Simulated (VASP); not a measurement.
# Mg (I4/mmm) in VASP: notebook

The runs below take Mg through single point, with r2SCAN, RPBE.

Everything below comes from runs of VASP 6.6.1. Logs are shortened: lines on timing, memory, paths and dates and some standing lists are left out, and cuts for length are marked.

## (1) The cell of the first run

The structure is tetragonal, space group I4/mmm (No. 139). The conventional cell has a = 3.696 Å, b = 3.696 Å, c = 3.381 Å, α = 90.00°, β = 90.00°, γ = 90.00°. Within 4.1 Å of Mg (site symmetry 4/mmm) lie 14 Mg at 3.11 to 3.70 Å.

## (2) Single point, r2SCAN

POSCAR reads:

```
Mg
1.0
   -1.8481508693      1.8481508693      1.6905262251
    1.8481508693     -1.8481508693      1.6905262251
    1.8481508693      1.8481508693     -1.6905262251
Mg
1
Direct
    0.0000000000      0.0000000000      0.0000000000
```

INCAR.step1 reads:

```
SYSTEM = Mg
PREC = Accurate
ENCUT = 920
ISMEAR = 0
SIGMA = 0.01
LREAL = .FALSE.
LASPH = .TRUE.
NELM = 120
NBANDS = 11
GGA = PE
ALGO = Normal
EDIFF = 1E-5
LWAVE = .TRUE.
LCHARG = .FALSE.
GGA_COMPAT = .FALSE.
```

INCAR.step2 reads:

```
SYSTEM = Mg
PREC = Accurate
ENCUT = 920
EDIFF = 1E-6
ISMEAR = 0
SIGMA = 0.01
LREAL = .FALSE.
LASPH = .TRUE.
NELM = 120
ALGO = Normal
ISIF = 2
LWAVE = .FALSE.
LCHARG = .FALSE.
METAGGA = R2SCAN
LMIXTAU = .TRUE.
NBANDS = 11
ISTART = 1
GGA_COMPAT = .FALSE.
```

KPOINTS reads:

```
Automatic mesh
0
G
  11 11 11
  0 0 0
```

Potentials or basis: VASP PAW PBE potentials, release 64 (Mg_sv).

Started as:

```bash
cat potpaw_PBE.64/Mg_sv/POTCAR > POTCAR
cp INCAR.step1 INCAR
mpirun -np 1 vasp_std > vasp.out
cp INCAR.step2 INCAR
mpirun -np 1 vasp_std > vasp.out
```

OUTCAR:

```text
SYSTEM = Mg
   PREC = Accurate
   ENCUT = 920
   EDIFF = 1E-6
   ISMEAR = 0
   LREAL = .FALSE.
   LASPH = .TRUE.
   NELM = 120
   ISIF = 2
   METAGGA = R2SCAN
   ISTART = 1

 ion  position               nearest neighbor table
   1  0.000  0.000  0.000-

  LATTYP: Found a body centered tetragonal cell.
 ALAT       =     3.6963017386
 C/A-ratio  =     0.9147122419

  Lattice vectors:

 A1 = (  -1.8481508693,   1.8481508693,   1.6905262251)
 A2 = (   1.8481508693,  -1.8481508693,   1.6905262251)
 A3 = (   1.8481508693,   1.8481508693,  -1.6905262251)

Analysis of symmetry for initial positions (statically):
=====================================================================
 Subroutine PRICEL returns:
 Original cell was already a primitive cell.

 Routine SETGRP: Setting up the symmetry group for a
 body centered tetragonal supercell.

 Subroutine GETGRP returns: Found 16 space group operations
 (whereof 16 operations were pure point group operations)
 out of a pool of 16 trial point group operations.

The static configuration has the point symmetry D_4h.

Analysis of symmetry for dynamics (positions and initial velocities):
=====================================================================
 Subroutine PRICEL returns:
 Original cell was already a primitive cell.

 Routine SETGRP: Setting up the symmetry group for a
 body centered tetragonal supercell.

 Subroutine GETGRP returns: Found 16 space group operations
 (whereof 16 operations were pure point group operations)
 out of a pool of 16 trial point group operations.

The dynamic configuration has the point symmetry D_4h.

 Subroutine INISYM returns: Found 16 space group operations
 (whereof 16 operations are pure point group operations),
 and found     1 'primitive' translations

----------------------------------------------------------------------------------------

                                     Primitive cell

  volume of cell :      23.0971

  direct lattice vectors                    reciprocal lattice vectors
    -1.848150869  1.848150869  1.690526225     0.000000000  0.270540684  0.295765894
     1.848150869 -1.848150869  1.690526225     0.270540684  0.000000000  0.295765894
     1.848150869  1.848150869 -1.690526225     0.270540684  0.270540684  0.000000000

  length of vectors
     3.112748334  3.112748334  3.112748334     0.400836283  0.400836283  0.382602304

  position of ions in fractional coordinates (direct lattice)
     0.000000000  0.000000000  0.000000000

  ion indices of the primitive-cell ions
   primitive index   ion index
                 1           1

----------------------------------------------------------------------------------------

 KPOINTS: Automatic mesh

Automatic generation of k-mesh.
 Grid dimensions read from file:
 generate k-points for:   11   11   11

 Generating k-lattice:

  Cartesian coordinates                     Fractional coordinates (reciprocal lattice)
     0.000000000  0.024594608  0.026887809     0.090909091  0.000000000  0.000000000
     0.024594608  0.000000000  0.026887809     0.000000000  0.090909091  0.000000000
     0.024594608  0.024594608  0.000000000     0.000000000  0.000000000  0.090909091

  Length of vectors
     0.036439662  0.036439662  0.034782028

  Shift w.r.t. Gamma in fractional coordinates (k-lattice)
     0.000000000  0.000000000  0.000000000

 Subroutine IBZKPT returns following result:
 ===========================================

 Found    126 irreducible k-points:

 Following reciprocal coordinates:
            Coordinates               Weight
  0.000000  0.000000  0.000000      1.000000
  0.090909  0.000000 -0.000000      8.000000
  0.181818  0.000000  0.000000      8.000000
  0.272727 -0.000000  0.000000      8.000000
  0.363636 -0.000000  0.000000      8.000000
  0.454545  0.000000 -0.000000      8.000000
[... 16 lines left out ...]
 -0.272727  0.181818 -0.000000     16.000000
 -0.181818  0.181818  0.000000      4.000000
 [... further k-points ...]
   k-points           NKPTS =    126   k-points in BZ     NKDIM =    126   number of bands    NBANDS=     11
   number of dos      NEDOS =    301   number of ions     NIONS =      1
   total plane-waves  NPLWV =  32768
   dimension x,y,z NGX =    32 NGY =   32 NGZ =   32
   dimension x,y,z NGXF=    64 NGYF=   64 NGZF=   64
   ions per type =               1
   NGX,Y,Z   is equivalent  to a cutoff of  17.09, 17.09, 17.09 a.u.
   NGXF,Y,Z  is equivalent  to a cutoff of  34.18, 34.18, 34.18 a.u.
 SYSTEM =  Mg
   PREC   = accura    normal or accurate (medium, high low for compatibility)
   ISTART =      1    job   : 0-new  1-cont  2-samecut
   ICHARG =      0    charge: 1-file 2-atom 10-const
   ISPIN  =      1    spin polarized calculation?
   LNONCOLLINEAR =      F non collinear calculations
   LSORBIT =      F    spin-orbit coupling
   LASPH  =      T    aspherical Exc in radial PAW
   ENCUT  =  920.0 eV  67.62 Ry    8.22 a.u.   7.70  7.70  7.70*2*pi/ulx,y,z
   NELM   =    120;   NELMIN=  2; NELMDL=  0     # of ELM steps
   EDIFF  = 0.1E-05   stopping-criterion for ELM
   LREAL  =      F    real-space projection
   EDIFFG = 0.1E-04   stopping-criterion for IOM
   NSW    =      0    number of steps for IOM
   IBRION =     -1    ionic relax: 0-MD 1-quasi-New 2-CG
   NFREE  =      0    steps in history (QN), initial steepest desc. (CG)
   ISIF   =      2    stress and relaxation
   ISYM   =      2    0-nonsym 1-usesym 2-fastsym
   POTIM  = 0.5000    time-step for ionic-motion
   TEBEG  =    0.0;   TEEND  =   0.0 temperature during run
   PSTRESS=    0.0 pullay stress
   NELECT =      10.0000    total number of electrons
   NUPDOWN=      -1.0000    fix difference up-down
   EMIN   =  10.00;   EMAX   =-10.00  energy-range for DOS
   EFERMI =   0.00;   METHOD = LEGACY
   ISMEAR =     0;   SIGMA  =   0.01  broadening in eV -4-tet -1-fermi 0-gaus
   EFERMI_NEDOS =   21; number of points for ismear=-14 and -15
   IALGO  =     38    algorithm
   IMIX   =      4    mixing-type and parameters
     AMIX     =   0.40;   BMIX     =  1.00
     AMIX_MAG =   1.60;   BMIX_MAG =  1.00
  volume/ion in A,a.u.               =      23.10       155.87
  Fermi-wavevector in a.u.,A,eV,Ry     =   1.238481  2.340389 20.869085  1.533834
  Thomas-Fermi vector in A             =   2.373004
   LORBIT       =      0    0 simple, 1 ext, 2 COOP (PROOUT), +10 PAW based schemes
   METAGGA = R2SCAN    functional components
   LHFCALC =     F    Hartree Fock is set to
   AEXX    =    0.0000 exact exchange contribution
   IVDW    =     0    specifies the selected vdW correction
   LEPSILON=     F    determine dielectric tensor
   LRPA    =     F    only Hartree local field effects (RPA)
 non-spin polarized calculation
 Gauss-broadening in eV      SIGMA  =   0.01
  energy-cutoff  :      920.00
  volume of cell :       23.10
 maximum number of plane-waves:      1484
   NGX = 15   NGY = 15   NGZ = 15

 number of electron       9.9999993 magnetization

 Free energy of the ion-electron system (eV)
  ---------------------------------------------------
  ext. energy  EPLUGINS =         0.00000000
  ---------------------------------------------------
  free energy    TOTEN  =        -4.14837822 eV

  energy without entropy =       -4.14832463  energy(sigma->0) =       -4.14835143

 E-fermi :   2.4537     XC(G=0):  -9.3779

 val. band max:        2.4464883122   @ k =  -0.2727  -0.4545   0.2727
 cond. band min:       2.4554590150   @ k =   0.3636   0.3636   0.0000
 fundamental gap:      0.0089707028
 Fermi energy:         2.4537495437

 k-point     1 :       0.0000    0.0000    0.0000
  band No.  band energies     occupation
      1     -76.6648      2.00000
      2     -41.7562      2.00000
      3     -41.7562      2.00000
      4     -41.7463      2.00000
      5      -4.9536      2.00000
      6      15.0691      0.00000
      7      17.0459      0.00000
      8      17.0459      0.00000
      9      17.3684      0.00000
     10      17.7499      0.00000
     11      17.7499      0.00000

 k-point     2 :       0.0909    0.0000   -0.0000
  band No.  band energies     occupation
      1     -76.6645      2.00000
      2     -41.7577      2.00000
      3     -41.7572      2.00000
      4     -41.7477      2.00000
      5      -4.7397      2.00000
      6      14.2542      0.00000
      7      14.7415      0.00000
      8      15.9747      0.00000
      9      16.1085      0.00000
     10      18.0725      0.00000
     11      18.8328      0.00000

 k-point     3 :       0.1818    0.0000    0.0000
  band No.  band energies     occupation
      1     -76.6638      2.00000
      2     -41.7629      2.00000
      3     -41.7598      2.00000
      4     -41.7500      2.00000
      5      -4.1010      2.00000
      6      11.3174      0.00000
      7      13.0663      0.00000
      8      14.4745      0.00000
      9      14.8099      0.00000
     10      16.8811      0.00000
     11      19.6164      0.00000

 k-point     4 :       0.2727   -0.0000    0.0000
  band No.  band energies     occupation
      1     -76.6629      2.00000
      2     -41.7714      2.00000
      3     -41.7633      2.00000
      4     -41.7513      2.00000
      5      -3.0467      2.00000
      6       8.0760      0.00000
      7      12.0980      0.00000
      8      13.2791      0.00000
      9      13.7970      0.00000
     10      15.8550      0.00000
     11      20.3369      0.00000

 k-point     5 :       0.3636   -0.0000    0.0000
  band No.  band energies     occupation
      1     -76.6620      2.00000
      2     -41.7797      2.00000
      3     -41.7665      2.00000
      4     -41.7520      2.00000
      5      -1.5930      2.00000
      6       5.1504      0.00000
      7      11.4322      0.00000
      8      12.4764      0.00000
      9      13.1216      0.00000
     10      15.0902      0.00000
     11      21.2861      0.00000
[... 211 lines left out ...]
 k-point    21 :      -0.4545    0.1818    0.0000
  band No.  band energies     occupation
      1     -76.6618      2.00000
      2     -41.7804      2.00000
      3     -41.7663      2.00000
      4     -41.7542      2.00000
      5      -1.1580      2.00000
      6       5.7466      0.00000
      7       7.2308      0.00000
      8      12.0903      0.00000
      9      15.1412      0.00000
     10      19.5325      0.00000
     11      20.4128      0.00000

 k-point    22 :      -0.3636    0.1818   -0.0000
  band No.  band energies     occupation
      1     -76.6626      2.00000
      2     -41.7765      2.00000
      3     -41.7609      2.00000
      4     -41.7530      2.00000
      5      -2.5676      2.00000
      6       7.3991      0.00000
      7       9.1504      0.00000
      8      13.0237      0.00000
      9      15.6748      0.00000
     10      18.5878      0.00000
     11      20.6844      0.00000

 k-point    23 :      -0.2727    0.1818   -0.0000
  band No.  band energies     occupation
      1     -76.6633      2.00000
      2     -41.7713      2.00000
      3     -41.7569      2.00000
      4     -41.7512      2.00000
      5      -3.5790      2.00000
      6       8.5244      0.00000
      7      12.2552      0.00000
      8      14.2565      0.00000
      9      16.2558      0.00000
     10      17.5930      0.00000
     11      19.3112      0.00000

 k-point    24 :      -0.1818    0.1818    0.0000
  band No.  band energies     occupation
      1     -76.6639      2.00000
      2     -41.7662      2.00000
      3     -41.7558      2.00000
      4     -41.7493      2.00000
      5      -4.1763      2.00000
      6       9.9218      0.00000
      7      14.9769      0.00000
      8      15.3565      0.00000
      9      16.3556      0.00000
     10      16.7178      0.00000
     11      18.3528      0.00000

 [... further k-points ...]

------------------------ aborting loop because EDIFF is reached ----------------------------------------

  FORCE on cell =-STRESS in cart. coord.  units (eV):
  Direction    XX          YY          ZZ          XY          YZ          ZX
  --------------------------------------------------------------------------------------
  -------------------------------------------------------------------------------------
  Total       -0.1822085     -0.1822085      0.0678939      0.0000000      0.0000000     -0.0000000
  in kB      -12.6392823    -12.6392823      4.7096045      0.0000000      0.0000000     -0.0000000
  external PRESSURE =      -6.8563200 kB  Pullay stress =       0.0000000 kB

 VOLUME and BASIS-vectors are now :
 -----------------------------------------------------------------------------
  energy-cutoff  :      920.00
  volume of cell :       23.10
      direct lattice vectors                 reciprocal lattice vectors
    -1.848150869  1.848150869  1.690526225     0.000000000  0.270540684  0.295765894
     1.848150869 -1.848150869  1.690526225     0.270540684  0.000000000  0.295765894
     1.848150869  1.848150869 -1.690526225     0.270540684  0.270540684  0.000000000

 POSITION                                       TOTAL-FORCE (eV/Angst)
 -----------------------------------------------------------------------------------
      0.00000      0.00000      0.00000         0.000000      0.000000     -0.000000
 -----------------------------------------------------------------------------------
    total drift:                                0.000000      0.000000      0.000000

  FREE ENERGIE OF THE ION-ELECTRON SYSTEM (eV)
  ---------------------------------------------------
  free  energy   TOTEN  =        -4.1483782206 eV

  energy  without entropy=       -4.1483246341  energy(sigma->0) =       -4.14835143
```

Run time: 4.8 min. Hardware: 1 thread of AMD EPYC 7R13 (Zen 3), shared host; peak memory 0.19 GiB.

What came out:

```
Free energy            : -4.1484 eV
Pressure               : -0.7 GPa
Band gap on the k mesh : zero (bands 5 and 6 overlap by 4.40 eV)
```

Stress tensor (GPa, compression positive):
```
-1.26  0.00  0.00
 0.00 -1.26  0.00
 0.00  0.00  0.47
```

Levels at points of the mesh, in eV from the Fermi level:
```csv
k point,band 2,band 3,band 4,band 5,band 6,band 7,band 8,band 9,band 10
"(0.00, 0.00, 0.00)",-44.21,-44.21,-44.20,-7.41,12.62,14.59,14.59,14.91,15.30
```

Caveat: the PAW data sets were made with another functional, which shifts forces and pressure a little.

[end of part 1 of 2]

The gap in the log of VASP goes by the Fermi energy; the results here count the filled bands.